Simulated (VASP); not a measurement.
# AlAs (m) (Imm2) in VASP: notebook

Runs on AlAs (m). Level: PBEsol. Tasks: single point.

Everything below comes from runs of VASP 6.6.1. Logs are shortened: lines on timing, memory, paths and dates and some standing lists are left out, and cuts for length are marked.

## 1. The cell of the first run

It takes space group Imm2 (No. 44, orthorhombic). Conventional cell: a = 4.005 Å, b = 4.022 Å, c = 5.663 Å, α = 90.00°, β = 90.00°, γ = 90.00°. Within 3.2 Å of Al (site symmetry mm2) lie 4 As at 2.45 to 2.46 Å. Within 3.2 Å of As (site symmetry mm2) lie 4 Al at 2.45 to 2.46 Å.

## 2. Single point, PBEsol

The input, INCAR:

```
PREC = Accurate
ENCUT = 500
EDIFF = 1E-6
ISMEAR = 0
SIGMA = 0.1
LREAL = F
LASPH = T
NELM = 120
ALGO = Normal
ISIF = 2
LWAVE = F
LCHARG = F
GGA = PS
NBANDS = 16
GGA_COMPAT = F
```

The input, KPOINTS:

```
regular mesh
0
Gamma
  4 4 4
```

The input, POSCAR:

```
AlAs
1.0
    4.0045551038      0.0000000000      0.0000000000
    0.0000000000      5.6632961391      0.0000000000
    0.0000000000      0.0000000000      4.0224854768
Al As
2 2
Direct
    0.0000000000      0.0000000000      0.0000000000
    0.5000000000      0.5000000000      0.5000000000
    0.0000000000      0.2500000000      0.5000000000
    0.5000000000      0.7500000000      0.0000000000
```

Potentials or basis: VASP PAW PBE potentials, release 64 (Al, As).

Command:

```
> cat potpaw_PBE.64/Al/POTCAR potpaw_PBE.64/As/POTCAR > POTCAR
> mpirun -np 1 vasp_std > vasp.out
```

OUTCAR:

```text
PREC = Accurate
   ENCUT = 500
   EDIFF = 1E-6
   ISMEAR = 0
   LREAL = F
   LASPH = T
   NELM = 120
   ISIF = 2
   GGA = PS

 ion  position               nearest neighbor table
   1  0.000  0.000  0.000-   4 2.45   4 2.45   3 2.46   3 2.46
   2  0.500  0.500  0.500-   3 2.45   3 2.45   4 2.46   4 2.46
   3  0.000  0.250  0.500-   2 2.45   2 2.45   1 2.46   1 2.46
   4  0.500  0.750  0.000-   1 2.45   1 2.45   2 2.46   2 2.46

  LATTYP: Found a simple orthorhombic cell.
 ALAT       =     4.0045551038
 B/A-ratio  =     1.0044774944
 C/A-ratio  =     1.4142135624

  Lattice vectors:

 A1 = (  -4.0045551038,   0.0000000000,   0.0000000000)
 A2 = (   0.0000000000,   0.0000000000,   4.0224854768)
 A3 = (   0.0000000000,   5.6632961391,   0.0000000000)

Analysis of symmetry for initial positions (statically):
=====================================================================
 Subroutine PRICEL returns following result:

  LATTYP: Found a body centered orthorhombic cell.
 ALAT       =     4.0045551038
 B/A-ratio  =     1.0044774944
 C/A-ratio  =     1.4142135624

  Lattice vectors:

 A1 = (   2.0022775519,   2.8316480695,   2.0112427384)
 A2 = (  -2.0022775519,   2.8316480695,  -2.0112427384)
 A3 = (  -2.0022775519,  -2.8316480695,   2.0112427384)

   2 primitive cells build up your supercell.

 Routine SETGRP: Setting up the symmetry group for a
 simple orthorhombic supercell.

 Subroutine GETGRP returns: Found  4 space group operations
 (whereof  4 operations were pure point group operations)
 out of a pool of  8 trial point group operations.

The static configuration has the point symmetry C_2v.

Analysis of symmetry for dynamics (positions and initial velocities):
=====================================================================
 Subroutine PRICEL returns following result:

  LATTYP: Found a body centered orthorhombic cell.
 ALAT       =     4.0045551038
 B/A-ratio  =     1.0044774944
 C/A-ratio  =     1.4142135624

  Lattice vectors:

 A1 = (   2.0022775519,   2.8316480695,   2.0112427384)
 A2 = (  -2.0022775519,   2.8316480695,  -2.0112427384)
 A3 = (  -2.0022775519,  -2.8316480695,   2.0112427384)

   2 primitive cells build up your supercell.

 Routine SETGRP: Setting up the symmetry group for a
 simple orthorhombic supercell.
[... 97 lines left out ...]
   ISTART =      0    job   : 0-new  1-cont  2-samecut
   ICHARG =      2    charge: 1-file 2-atom 10-const
   ISPIN  =      1    spin polarized calculation?
   LNONCOLLINEAR =      F non collinear calculations
   LSORBIT =      F    spin-orbit coupling
   LASPH  =      T    aspherical Exc in radial PAW
   ENCUT  =  500.0 eV  36.75 Ry    6.06 a.u.   7.30 10.33  7.33*2*pi/ulx,y,z
   NELM   =    120;   NELMIN=  2; NELMDL= -5     # of ELM steps
   EDIFF  = 0.1E-05   stopping-criterion for ELM
   LREAL  =      F    real-space projection
   EDIFFG = 0.1E-04   stopping-criterion for IOM
   NSW    =      0    number of steps for IOM
   IBRION =     -1    ionic relax: 0-MD 1-quasi-New 2-CG
   NFREE  =      0    steps in history (QN), initial steepest desc. (CG)
   ISIF   =      2    stress and relaxation
   ISYM   =      2    0-nonsym 1-usesym 2-fastsym
   POTIM  = 0.5000    time-step for ionic-motion
   TEBEG  =    0.0;   TEEND  =   0.0 temperature during run
   PSTRESS=    0.0 pullay stress
   NELECT =      16.0000    total number of electrons
   NUPDOWN=      -1.0000    fix difference up-down
   EMIN   =  10.00;   EMAX   =-10.00  energy-range for DOS
   EFERMI =   0.00;   METHOD = LEGACY
   ISMEAR =     0;   SIGMA  =   0.10  broadening in eV -4-tet -1-fermi 0-gaus
   EFERMI_NEDOS =   21; number of points for ismear=-14 and -15
   IALGO  =     38    algorithm
   IMIX   =      4    mixing-type and parameters
     AMIX     =   0.40;   BMIX     =  1.00
     AMIX_MAG =   1.60;   BMIX_MAG =  1.00
  volume/ion in A,a.u.               =      22.81       153.91
  Fermi-wavevector in a.u.,A,eV,Ry     =   0.916380  1.731707 11.425517  0.839752
  Thomas-Fermi vector in A             =   2.041229
   LORBIT       =      0    0 simple, 1 ext, 2 COOP (PROOUT), +10 PAW based schemes
   GGA     = PS    functional components
   LHFCALC =     F    Hartree Fock is set to
   AEXX    =    0.0000 exact exchange contribution
   IVDW    =     0    specifies the selected vdW correction
   LEPSILON=     F    determine dielectric tensor
   LRPA    =     F    only Hartree local field effects (RPA)
 non-spin polarized calculation
 Gauss-broadening in eV      SIGMA  =   0.10
  energy-cutoff  :      500.00
  volume of cell :       91.23
 maximum number of plane-waves:      2348
 NGX is ok and might be reduce to    30
   NGX = 15   NGY = 21   NGZ = 15

 number of electron      16.0000002 magnetization

 Free energy of the ion-electron system (eV)
  ---------------------------------------------------
  ext. energy  EPLUGINS =         0.00000000
  ---------------------------------------------------
  free energy    TOTEN  =       -20.04882138 eV

  energy without entropy =      -20.04882138  energy(sigma->0) =      -20.04882138

 E-fermi :   4.2627     XC(G=0):  -9.1677

 val. band max:        3.7726725643   @ k =   0.0000   0.0000   0.0000
 cond. band min:       5.0772978016   @ k =   0.0000   0.0000   0.0000
 fundamental gap:      1.3046252373
 Fermi energy:         4.2626898531

 k-point     1 :       0.0000    0.0000    0.0000
  band No.  band energies     occupation
      1      -8.0881      2.00000
      2      -6.1200      2.00000
      3      -1.6539      2.00000
      4       1.5597      2.00000
      5       1.6014      2.00000
      6       3.7561      2.00000
[... 433 lines left out ...]
      3      -1.5163      2.00000
      4      -1.5163      2.00000
      5       1.0623      2.00000
      6       1.0623      2.00000
[... 8 lines left out ...]
     15      12.5499      0.00000
     16      12.5499      0.00000

 [... further k-points ...]
[... 5 lines left out ...]
  --------------------------------------------------------------------------------------
  -------------------------------------------------------------------------------------
  Total        0.6151519     -0.0161685      0.2201068      0.0000000      0.0000000      0.0000000
  in kB       10.8037596     -0.2839639      3.8656815      0.0000000      0.0000000      0.0000000
  external PRESSURE =       4.7951591 kB  Pullay stress =       0.0000000 kB

 VOLUME and BASIS-vectors are now :
 -----------------------------------------------------------------------------
  energy-cutoff  :      500.00
  volume of cell :       91.23
      direct lattice vectors                 reciprocal lattice vectors
     4.004555104  0.000000000  0.000000000     0.249715630  0.000000000  0.000000000
     0.000000000  5.663296139  0.000000000     0.000000000  0.176575615  0.000000000
     0.000000000  0.000000000  4.022485477     0.000000000  0.000000000  0.248602513

 POSITION                                       TOTAL-FORCE (eV/Angst)
 -----------------------------------------------------------------------------------
      0.00000      0.00000      0.00000         0.000000      0.035429      0.000000
      2.00228      2.83165      2.01124         0.000000      0.035429      0.000000
      0.00000      1.41582      2.01124         0.000000     -0.035429      0.000000
      2.00228      4.24747      0.00000        -0.000000     -0.035429     -0.000000
 -----------------------------------------------------------------------------------
    total drift:                                0.000000     -0.000042      0.000000

  FREE ENERGIE OF THE ION-ELECTRON SYSTEM (eV)
  ---------------------------------------------------
  free  energy   TOTEN  =       -20.0488213782 eV

  energy  without entropy=      -20.0488213782  energy(sigma->0) =      -20.04882138
```

OSZICAR:

```text
N       E                     dE             d eps       ncg     rms          rms(c)
DAV:   1     0.363307657412E+02    0.36331E+02   -0.54606E+03   872   0.755E+02
DAV:   2    -0.174899197186E+02   -0.53821E+02   -0.48621E+02  1208   0.118E+02
DAV:   3    -0.205692094262E+02   -0.30793E+01   -0.30655E+01  1096   0.291E+01
DAV:   4    -0.206002204117E+02   -0.31011E-01   -0.31008E-01  1088   0.358E+00
DAV:   5    -0.206008681870E+02   -0.64778E-03   -0.64777E-03  1200   0.517E-01    0.463E+00
DAV:   6    -0.201485214534E+02    0.45235E+00   -0.43533E-01  1040   0.296E+00    0.263E+00
DAV:   7    -0.200520548889E+02    0.96467E-01   -0.26408E-01  1048   0.225E+00    0.869E-01
DAV:   8    -0.200486347623E+02    0.34201E-02   -0.16758E-02   952   0.681E-01    0.146E-01
DAV:   9    -0.200487352866E+02   -0.10052E-03   -0.72956E-04  1080   0.164E-01    0.618E-02
DAV:  10    -0.200488228992E+02   -0.87613E-04   -0.14084E-04   968   0.663E-02    0.111E-02
DAV:  11    -0.200488224869E+02    0.41232E-06   -0.15155E-05  1080   0.190E-02    0.113E-02
DAV:  12    -0.200488211120E+02    0.13748E-05   -0.22775E-06   864   0.754E-03    0.223E-03
DAV:  13    -0.200488213782E+02   -0.26612E-06   -0.86985E-07   568   0.438E-03
   1 F= -.20048821E+02 E0= -.20048821E+02  d E =-.714142E-13
```

It used 43 s of CPU time on 1 thread of AMD EPYC 7R13 Processor (Zen 3), with other jobs on the host.

What came out:

| Quantity | Value |
| --- | --- |
| Free energy | -20.0488 eV |
| Pressure | 0.5 GPa |
| Largest force | 0.035 eV/Å |
| Band gap on the k mesh | 1.30 eV |

Forces in eV/Å, atoms in the order of the input:
```
Al   0.000  0.035  0.000
Al   0.000  0.035  0.000
As   0.000 -0.035  0.000
As   0.000 -0.035  0.000
```

Levels at points of the mesh, in eV from the valence-band top:
```tsv
k point	band 4	band 5	band 6	band 7	band 8	band 9	band 10	band 11	band 12	band 13
(0.00, 0.00, 0.00)	-2.21	-2.17	-0.02	0.00	0.00	1.30	1.92	2.19	4.21	4.23
(0.50, 0.00, 0.00)	-4.56	-2.88	-2.88	-0.92	-0.92	3.28	3.28	5.63	5.63	5.82
(0.00, 0.50, 0.00)	-3.23	-1.38	-1.38	-1.34	-1.34	2.48	2.48	3.67	3.67	6.76
(0.50, 0.50, 0.00)	-5.59	-0.85	-0.85	-0.83	-0.83	2.03	2.03	4.58	4.58	4.63
(0.00, 0.00, 0.50)	-4.55	-2.89	-2.89	-0.90	-0.90	3.32	3.32	5.67	5.67	5.86
(0.50, 0.00, 0.50)	-5.44	-2.18	-2.18	-2.18	-2.18	1.32	1.32	2.21	2.21	10.20
(0.00, 0.50, 0.50)	-5.59	-0.83	-0.83	-0.81	-0.81	2.06	2.06	4.61	4.61	4.63
(0.50, 0.50, 0.50)	-5.09	-3.21	-3.21	-2.85	-2.85	4.23	4.23	5.60	5.60	5.63
```

Caveat: the PAW data sets were made with another functional, which shifts forces and pressure a little. PBEsol gaps usually lie below the measured ones, often by a third to a half.

## 3. Single point, PBEsol

The input, INCAR:

```
SYSTEM = AlAs
PREC = Accurate ; ENCUT = 500
EDIFF = 1E-6 ; ISMEAR = 0
SIGMA = 0.02 ; LREAL = .False.
LASPH = .True. ; NELM = 120
ALGO = Normal ; ISIF = 2
LWAVE = .False. ; LCHARG = .True.
GGA = PS ; LELF = .True.
LVHAR = .True. ; NBANDS = 16
GGA_COMPAT = .False.
```

The input, KPOINTS:

```
regular mesh
0
Gamma
  8 6 8
  0 0 0
```

The input, POSCAR:

```
AlAs
1.0
    4.0045551038      0.0000000000      0.0000000000
    0.0000000000      5.6632961391      0.0000000000
    0.0000000000      0.0000000000      4.0180828076
Al As
2 2
Direct
    0.0000000000      0.0002612504      0.0000000000
    0.5000000000      0.5002612504      0.5000000000
    0.0000000000      0.2497387496      0.5000000000
    0.5000000000      0.7497387496      0.0000000000
```

Potentials or basis: VASP PAW PBE potentials, release 64 (Al, As).

Command:

```
> cat potpaw_PBE.64/Al/POTCAR potpaw_PBE.64/As/POTCAR > POTCAR
> mpirun -np 1 vasp_std > vasp.out
```

OUTCAR:

```text
SYSTEM = AlAs
   PREC = Accurate
   ENCUT = 500
   EDIFF = 1E-6
   ISMEAR = 0
   LREAL = .False.
   LASPH = .True.
   NELM = 120
   ISIF = 2
   GGA = PS

 ion  position               nearest neighbor table
   1  0.000  0.000  0.000-   4 2.45   4 2.45   3 2.46   3 2.46
   2  0.500  0.500  0.500-   3 2.45   3 2.45   4 2.46   4 2.46
   3  0.000  0.250  0.500-   2 2.45   2 2.45   1 2.46   1 2.46
   4  0.500  0.750  0.000-   1 2.45   1 2.45   2 2.46   2 2.46

  LATTYP: Found a simple orthorhombic cell.
 ALAT       =     4.0045551038
[... 677 lines left out ...]
  --------------------------------------------------------------------------------------
  -------------------------------------------------------------------------------------
  Total        0.3511057      0.2898564      0.1534023      0.0000000      0.0000000      0.0000000
  in kB        6.1731388      5.0962546      2.6971188      0.0000000      0.0000000      0.0000000
  external PRESSURE =       4.6555041 kB  Pullay stress =       0.0000000 kB

 VOLUME and BASIS-vectors are now :
 -----------------------------------------------------------------------------
  energy-cutoff  :      500.00
  volume of cell :       91.13
      direct lattice vectors                 reciprocal lattice vectors
     4.004555104  0.000000000  0.000000000     0.249715630  0.000000000  0.000000000
     0.000000000  5.663296139  0.000000000     0.000000000  0.176575615  0.000000000
     0.000000000  0.000000000  4.018082808     0.000000000  0.000000000  0.248874911

 POSITION                                       TOTAL-FORCE (eV/Angst)
 -----------------------------------------------------------------------------------
      0.00000      0.00148      0.00000         0.000000      0.000044     -0.000000
      2.00228      2.83313      2.00904        -0.000000      0.000044     -0.000000
      0.00000      1.41434      2.00904         0.000000     -0.000044      0.000000
      2.00228      4.24599      0.00000         0.000000     -0.000044      0.000000
 -----------------------------------------------------------------------------------
    total drift:                                0.000000     -0.000018      0.000000

  FREE ENERGIE OF THE ION-ELECTRON SYSTEM (eV)
  ---------------------------------------------------
  free  energy   TOTEN  =       -20.1310203885 eV

  energy  without entropy=      -20.1310203885  energy(sigma->0) =      -20.13102039
```

stdout:

```text
POSCAR found type information on POSCAR AlAs
 POSCAR found :  2 types and       4 ions
 scaLAPACK will be used
 -----------------------------------------------------------------------------
|                                                                             |
|                                                                             |
|     You enforced a specific xc type in the INCAR file but a different       |
|     I HOPE YOU KNOW WHAT YOU ARE DOING!                                     |
|                                                                             |
 -----------------------------------------------------------------------------

 LDA part: xc-table for (Slater+PW92), standard interpolation
 POSCAR, INCAR and KPOINTS ok, starting setup
 FFT: planning ... GRIDC
 FFT: planning ... GRID_SOFT
 FFT: planning ... GRID
 WAVECAR not read
 entering main loop
```

It used 380 s of CPU time on 1 thread of AMD EPYC 7R13 Processor (Zen 3) (shared host).

What came out:

```
Free energy            : -20.1310 eV
Pressure               : 0.5 GPa
Band gap on the k mesh : 1.31 eV
```

Caveat: the PAW data sets were made with another functional, which shifts forces and pressure a little.

## 4. Single point, PBEsol

The input, INCAR:

```
SYSTEM = AlAs
PREC = Accurate
ENCUT = 500
EDIFF = 1E-6
ISMEAR = 0
SIGMA = 0.02
LREAL = .FALSE.
LASPH = .TRUE.
NELM = 120
ALGO = Normal
ISIF = 2
LWAVE = .FALSE.
LCHARG = .FALSE.
GGA = PS
NBANDS = 16
GGA_COMPAT = .FALSE.
```

The input, KPOINTS:

```
Automatic mesh
0
G
  8 6 8
  0 0 0
```

The input, POSCAR:

```
AlAs
1.0
    4.0045551038      0.0000000000      0.0000000000
    0.0000000000      5.6632961391      0.0000000000
    0.0000000000      0.0000000000      4.0224854768
Al As
2 2
Direct
    0.0000000000      0.0000000000      0.0000000000
    0.5000000000      0.5000000000      0.5000000000
    0.0000000000      0.2500000000      0.5000000000
    0.5000000000      0.7500000000      0.0000000000
```

Command:

```
> cat potpaw_PBE.64/Al/POTCAR potpaw_PBE.64/As/POTCAR > POTCAR
> mpirun -np 1 vasp_std > vasp.out
```

It used 140 s of CPU time on 1 thread of AMD EPYC 7R13 Processor (Zen 3) (shared host).

The run converged. Its results:

```yaml
Free_energy: -20.1310 eV
Pressure: 0.4 GPa
Largest_force: 0.036 eV/Å
Band_gap_on_the_k_mesh: 1.31 eV
```

Forces in eV/Å, atoms in the order of the input:
```
Al   0.000  0.036  0.000
Al   0.000  0.036  0.000
As   0.000 -0.036  0.000
As   0.000 -0.036  0.000
```

Stress tensor (GPa, compression positive):
```
0.70 0.00 0.00
0.00 0.45 0.00
0.00 0.00 0.01
```

Levels at points of the mesh, in eV from the valence-band top:
```
           k point  band 6  band 7  band 8  band 9  band 10  band 11
(0.00, 0.00, 0.00)   -0.02    0.00    0.00    1.31     1.93     2.20
(0.50, 0.00, 0.00)   -2.88   -0.92   -0.92    3.29     3.29     5.63
(0.00, 0.50, 0.00)   -1.38   -1.34   -1.34    2.49     2.49     3.68
(0.50, 0.50, 0.00)   -0.85   -0.83   -0.83    2.04     2.04     4.59
(0.00, 0.00, 0.50)   -2.89   -0.90   -0.90    3.32     3.32     5.68
(0.50, 0.00, 0.50)   -2.18   -2.17   -2.17    1.33     1.33     2.22
(0.00, 0.50, 0.50)   -0.83   -0.81   -0.81    2.07     2.07     4.62
(0.50, 0.50, 0.50)   -3.20   -2.85   -2.85    4.24     4.24     5.60
```

Caveat: the PAW data sets were made with another functional, which shifts forces and pressure a little.

## 5. The runs side by side

| cell | k mesh | smearing | gap on the mesh (eV) | pressure (GPa) | largest force (eV/Å) |
| --- | --- | --- | --- | --- | --- |
| a = 4.005, b = 5.663, c = 4.022 Å, 4 atoms | 4 × 4 × 4 | gaussian 0.1 eV | 1.30 | 0.5 | 0.04 |
| a = 4.005, b = 5.663, c = 4.018 Å, 4 atoms | 8 × 6 × 8 | gaussian 0.02 eV | 1.31 | 0.5 | - |
| a = 4.005, b = 5.663, c = 4.022 Å, 4 atoms | 8 × 6 × 8 | gaussian 0.02 eV | 1.31 | 0.4 | 0.04 |

Alike in all rows: task single point; level PBEsol; potentials or basis VASP PAW PBE potentials, release 64 (Al, As); no spin polarisation; cutoff (eV) 500.

Caveats: the PAW data sets were made with another functional, which shifts forces and pressure a little.

Absolute energies hang on the potentials; compare differences alone.
